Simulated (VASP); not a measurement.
# TiO (F-43m) in VASP: further runs, part 2 of 2

VASP 6.6.1.

## (3) Single point, r2SCAN, collinear spin

POSCAR

```
TiO
1.0
    0.0000000000      2.3051679817      2.3051679817
    2.3051679817      0.0000000000      2.3051679817
    2.3051679817      2.3051679817      0.0000000000
Ti O
1 1
Direct
    0.0000000000      0.0000000000      0.0000000000
    0.2500000000      0.2500000000      0.2500000000
```

INCAR.step1

```
SYSTEM = TiO
PREC = Accurate
ENCUT = 520
ISMEAR = 0
SIGMA = 0.1
LREAL = .FALSE.
LASPH = .TRUE.
NELM = 150
ISPIN = 2
MAGMOM = 0.2 -0.01
NUPDOWN = 0.25
LMAXMIX = 4
NBANDS = 20
GGA = PE
ALGO = Normal
EDIFF = 1E-4
LWAVE = .TRUE.
LCHARG = .FALSE.
```

INCAR.step2

```
SYSTEM = TiO
PREC = Accurate
ENCUT = 520
EDIFF = 1E-6
ISMEAR = 0
SIGMA = 0.1
LREAL = .FALSE.
LASPH = .TRUE.
NELM = 150
ALGO = Normal
ISIF = 2
LWAVE = .FALSE.
LCHARG = .TRUE.
ISPIN = 2
MAGMOM = 0.2 -0.01
LORBIT = 11
NUPDOWN = 0.25
LMAXMIX = 4
METAGGA = R2SCAN
LMIXTAU = .TRUE.
LELF = .TRUE.
LVHAR = .TRUE.
NBANDS = 20
ISTART = 1
```

KPOINTS

```
Automatic mesh
0
G
  16 16 16
  0 0 0
```

Potentials or basis: VASP PAW PBE potentials, release 64 (Ti_sv, O).

On the command line:

```console
cat potpaw_PBE.64/Ti_sv/POTCAR potpaw_PBE.64/O/POTCAR > POTCAR
cp INCAR.step1 INCAR
mpirun -np 1 vasp_std > vasp.out
cp INCAR.step2 INCAR
mpirun -np 1 vasp_std > vasp.out
```

OUTCAR:

```text
SYSTEM = TiO
   PREC = Accurate
   ENCUT = 520
   EDIFF = 1E-6
   ISMEAR = 0
   LREAL = .FALSE.
   LASPH = .TRUE.
   NELM = 150
   ISIF = 2
   ISPIN = 2
   LORBIT = 11
   NUPDOWN = 0.25
   METAGGA = R2SCAN
   ISTART = 1

 ion  position               nearest neighbor table
   1  0.000  0.000  0.000-   2 2.00   2 2.00   2 2.00   2 2.00
   2  0.250  0.250  0.250-   1 2.00   1 2.00   1 2.00   1 2.00

  LATTYP: Found a face centered cubic cell.
 ALAT       =     4.6103359634

  Lattice vectors:

 A1 = (   0.0000000000,   2.3051679817,   2.3051679817)
 A2 = (   2.3051679817,   0.0000000000,   2.3051679817)
[... 1317 lines left out ...]
  external PRESSURE =      11.0914739 kB  Pullay stress =       0.0000000 kB

 VOLUME and BASIS-vectors are now :
 -----------------------------------------------------------------------------
  energy-cutoff  :      520.00
  volume of cell :       24.50
      direct lattice vectors                 reciprocal lattice vectors
     0.000000000  2.305167982  2.305167982    -0.216903932  0.216903932  0.216903932
     2.305167982  0.000000000  2.305167982     0.216903932 -0.216903932  0.216903932
     2.305167982  2.305167982  0.000000000     0.216903932  0.216903932 -0.216903932

 POSITION                                       TOTAL-FORCE (eV/Angst)
 -----------------------------------------------------------------------------------
      0.00000      0.00000      0.00000         0.000000      0.000000      0.000000
      1.15258      1.15258      1.15258        -0.000000     -0.000000     -0.000000
 -----------------------------------------------------------------------------------
    total drift:                                0.000000      0.000000      0.000000

  FREE ENERGIE OF THE ION-ELECTRON SYSTEM (eV)
  ---------------------------------------------------
  free  energy   TOTEN  =       -23.6470180744 eV

  energy  without entropy=      -23.6372351241  energy(sigma->0) =      -23.64212660

 total charge

# of ion       s       p       d       tot
------------------------------------------
    1        2.161   6.178   1.920  10.258
    2        1.574   3.528   0.000   5.102
--------------------------------------------------
tot          3.735   9.706   1.920  15.361

 magnetization (x)

# of ion       s       p       d       tot
------------------------------------------
    1        0.002   0.000   0.230   0.232
    2       -0.001  -0.010   0.000  -0.011
--------------------------------------------------
tot          0.001  -0.010   0.230   0.221
```

OUTCAR.step1:

```text
SYSTEM = TiO
   PREC = Accurate
   ENCUT = 520
   ISMEAR = 0
   LREAL = .FALSE.
   LASPH = .TRUE.
[... 1347 lines left out ...]
      0.00000      0.00000      0.00000         0.000000     -0.000000     -0.000000
      1.15258      1.15258      1.15258        -0.000000      0.000000      0.000000
 -----------------------------------------------------------------------------------
    total drift:                                0.000000      0.000000      0.000000

  FREE ENERGIE OF THE ION-ELECTRON SYSTEM (eV)
  ---------------------------------------------------
  free  energy   TOTEN  =       -17.1477090997 eV

  energy  without entropy=      -17.1365052463  energy(sigma->0) =      -17.14210717
```

OSZICAR.step1:

```text
N       E                     dE             d eps       ncg     rms          rms(c)
DAV:   1     0.168966683411E+03    0.16897E+03   -0.84987E+03 11644   0.103E+03
DAV:   2    -0.984025267404E+01   -0.17881E+03   -0.16757E+03 11828   0.312E+02
DAV:   3    -0.208929091977E+02   -0.11053E+02   -0.10912E+02 14240   0.800E+01
DAV:   4    -0.211809938677E+02   -0.28808E+00   -0.28746E+00 13200   0.121E+01
DAV:   5    -0.211878430190E+02   -0.68492E-02   -0.68487E-02 13320   0.173E+00    0.161E+01
DAV:   6    -0.177450674986E+02    0.34428E+01   -0.17739E+01 17000   0.452E+01    0.769E+00
DAV:   7    -0.171635583104E+02    0.58151E+00   -0.21258E+00 14156   0.159E+01    0.439E+00
DAV:   8    -0.172208391755E+02   -0.57281E-01   -0.58512E-01 15200   0.734E+00    0.307E+00
DAV:   9    -0.171494104098E+02    0.71429E-01   -0.16339E-01 13108   0.435E+00    0.518E-01
DAV:  10    -0.171490147135E+02    0.39570E-03   -0.44798E-03 13316   0.536E-01    0.418E-01
DAV:  11    -0.171479765341E+02    0.10382E-02   -0.85644E-04 13920   0.291E-01    0.183E-01
DAV:  12    -0.171476942999E+02    0.28223E-03   -0.54275E-04 12840   0.231E-01    0.215E-02
DAV:  13    -0.171477090997E+02   -0.14800E-04   -0.74365E-05  7848   0.742E-02
   1 F= -.17147709E+02 E0= -.17142107E+02  d E =-.112039E-01  mag=     0.2499
```

It took 2.1 min on 1 thread of Intel Xeon 6975P-C (Granite Rapids), shared host; peak memory 0.24 GiB.

What came out:

```yaml
Free_energy: -23.6470 eV
Pressure: 1.1 GPa
Net_moment: 0.25 μB per cell
Site_moments: Ti +0.23; O -0.01 μB
Valence_electrons_inside_the_program's_atomic_spheres: Ti 10.26; O 5.10
```

Caveat: the PAW data sets were made with another functional, which shifts forces and pressure a little; the total moment is fixed, so each spin has its own Fermi level and the state may be an excited one.

## (4) Single point, r2SCAN, collinear spin

POSCAR is that of step 3.

INCAR.step1

```
  PREC = Accurate
  ENCUT = 520
  ISMEAR = 0
  SIGMA = 0.1
  LREAL = F
  LASPH = T
  NELM = 150
  ISPIN = 2
  MAGMOM = 0.35 0.01
  NUPDOWN = 0.5
  LMAXMIX = 4
  NBANDS = 20
  GGA = PE
  ALGO = Normal
  EDIFF = 1E-4
  LWAVE = T
  LCHARG = F
```

INCAR.step2

```
  PREC = Accurate
  ENCUT = 520
  EDIFF = 1E-6
  ISMEAR = 0
  SIGMA = 0.1
  LREAL = F
  LASPH = T
  NELM = 150
  ALGO = Normal
  ISIF = 2
  LWAVE = F
  LCHARG = F
  ISPIN = 2
  MAGMOM = 0.35 0.01
  LORBIT = 11
  NUPDOWN = 0.5
  LMAXMIX = 4
  METAGGA = R2SCAN
  LMIXTAU = T
  NBANDS = 20
  ISTART = 1
```

KPOINTS

```
regular mesh
0
Gamma
  16 16 16
```

Potentials or basis: VASP PAW PBE potentials, release 64 (Ti_sv, O).

On the command line:

```console
cat potpaw_PBE.64/Ti_sv/POTCAR potpaw_PBE.64/O/POTCAR > POTCAR
cp INCAR.step1 INCAR
mpirun -np 1 vasp_std > vasp.out
cp INCAR.step2 INCAR
mpirun -np 1 vasp_std > vasp.out
```

OUTCAR:

```text
PREC = Accurate
   ENCUT = 520
   EDIFF = 1E-6
   ISMEAR = 0
   LREAL = F
   LASPH = T
   NELM = 150
   ISIF = 2
   ISPIN = 2
   LORBIT = 11
   NUPDOWN = 0.5
   METAGGA = R2SCAN
   ISTART = 1

 ion  position               nearest neighbor table
   1  0.000  0.000  0.000-   2 2.00   2 2.00   2 2.00   2 2.00
   2  0.250  0.250  0.250-   1 2.00   1 2.00   1 2.00   1 2.00

  LATTYP: Found a face centered cubic cell.
 ALAT       =     4.6103359634

  Lattice vectors:

 A1 = (   0.0000000000,   2.3051679817,   2.3051679817)
 A2 = (   2.3051679817,   0.0000000000,   2.3051679817)
 A3 = (   2.3051679817,   2.3051679817,   0.0000000000)

Analysis of symmetry for initial positions (statically):
=====================================================================
 Subroutine PRICEL returns:
 Original cell was already a primitive cell.

 Routine SETGRP: Setting up the symmetry group for a
 face centered cubic supercell.

 Subroutine GETGRP returns: Found 24 space group operations
[... 749 lines left out ...]
      4     -26.3649      1.00000
      5     -13.9069      1.00000
      6       1.2001      1.00000
[... 541 lines left out ...]
     19      28.2858      0.00000
     20      29.5501      0.00000

 [... further k-points ...]

------------------------ aborting loop because EDIFF is reached ----------------------------------------

  FORCE on cell =-STRESS in cart. coord.  units (eV):
  Direction    XX          YY          ZZ          XY          YZ          ZX
  --------------------------------------------------------------------------------------
  -------------------------------------------------------------------------------------
  Total        0.2234093      0.2234093      0.2234093      0.0000000     -0.0000000      0.0000000
  in kB       14.6108037     14.6108037     14.6108037      0.0000000     -0.0000000      0.0000000
  external PRESSURE =      14.6108037 kB  Pullay stress =       0.0000000 kB

 VOLUME and BASIS-vectors are now :
 -----------------------------------------------------------------------------
  energy-cutoff  :      520.00
  volume of cell :       24.50
      direct lattice vectors                 reciprocal lattice vectors
     0.000000000  2.305167982  2.305167982    -0.216903932  0.216903932  0.216903932
     2.305167982  0.000000000  2.305167982     0.216903932 -0.216903932  0.216903932
     2.305167982  2.305167982  0.000000000     0.216903932  0.216903932 -0.216903932

 POSITION                                       TOTAL-FORCE (eV/Angst)
 -----------------------------------------------------------------------------------
      0.00000      0.00000      0.00000         0.000000      0.000000     -0.000000
      1.15258      1.15258      1.15258         0.000000     -0.000000      0.000000
 -----------------------------------------------------------------------------------
    total drift:                                0.000000      0.000000      0.000000

  FREE ENERGIE OF THE ION-ELECTRON SYSTEM (eV)
  ---------------------------------------------------
  free  energy   TOTEN  =       -23.6421149400 eV

  energy  without entropy=      -23.6330982166  energy(sigma->0) =      -23.63760658

 total charge

# of ion       s       p       d       tot
------------------------------------------
    1        2.159   6.177   1.932  10.268
    2        1.573   3.529   0.000   5.102
--------------------------------------------------
tot          3.732   9.706   1.932  15.371

 magnetization (x)

# of ion       s       p       d       tot
------------------------------------------
    1        0.006   0.003   0.403   0.412
    2        0.001  -0.002   0.000  -0.001
--------------------------------------------------
tot          0.007   0.001   0.403   0.411
```

Wall time 2.1 min (1 thread of Intel Xeon 6975P-C (Granite Rapids), shared host); peak memory 0.23 GiB.

What came out:

| Quantity | Value |
| --- | --- |
| Free energy | -23.6421 eV |
| Pressure | 1.5 GPa |
| Net moment | 0.50 μB per cell |
| Site moments | Ti +0.41; O -0.00 μB |
| Valence electrons inside the program's atomic spheres | Ti 10.27; O 5.10 |

Caveat: the PAW data sets were made with another functional, which shifts forces and pressure a little; the total moment is fixed, so each spin has its own Fermi level and the state may be an excited one.

## (5) The runs side by side

```tsv
spin	fixed moment (μB)	pressure (GPa)	moment (μB)
collinear, zero start	0.0	0.9	0.00
collinear	0.25	1.1	0.25
collinear	0.5	1.5	0.50
```

Alike in all rows: task single point; level r2SCAN; potentials or basis VASP PAW PBE potentials, release 64 (Ti_sv, O); cell as given; k mesh 16 × 16 × 16; cutoff (eV) 520; smearing gaussian 0.1 eV.

Caveats: the PAW data sets were made with another functional, which shifts forces and pressure a little; the total moment is fixed, so each spin has its own Fermi level and the state may be an excited one (at least some runs); the total moment is fixed, so each spin has its own Fermi level (at least some runs).

Total energies depend on the potentials used, so only differences within one code and one set of settings carry meaning.
